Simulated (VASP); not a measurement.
C, 2 atoms in the cell. The structure is cubic, space group Fd-3m (No. 227). The conventional cell has a = 3.567 Å, b = 3.567 Å, c = 3.567 Å, α = 90.00°, β = 90.00°, γ = 90.00°. C (site symmetry -43m) has 4 C at 1.54 Å within 2.1 Å. 

* Program: VASP 6.6.1
* Task: relaxation of cell and atoms
* Functional: LDA
* Potentials or basis: VASP PAW LDA potentials, release 64 (C)
* Cutoff: 600 eV
* k mesh: 10 × 10 × 10
* Occupations: gaussian, width 0.1 eV
* Spin: no spin polarisation
* Target pressure: 4 GPa
* Dipole correction: no
* Further INCAR settings: ALGO = Normal; EDIFF = 1e-07; IBRION = 2; EDIFFG = -0.05; NSW = 100; ISIF = 3

Potentials or basis: VASP PAW LDA potentials, release 64 (C).

Launch:

```sh
$ cat potpaw_LDA.64/C/POTCAR > POTCAR
$ mpirun -np 1 vasp_std > vasp.out
```

Hardware: 1 thread of Intel(R) Xeon(R) Processor (Emerald Rapids) (shared host).

Task: Estimate the wall time of this run.

Result: It took 8.2 s on 1 thread of Intel(R) Xeon(R) Processor (Emerald Rapids), on a shared host, peak memory 0.11 GiB. Counts: scf iterations 23, k points 47, ion steps 3.
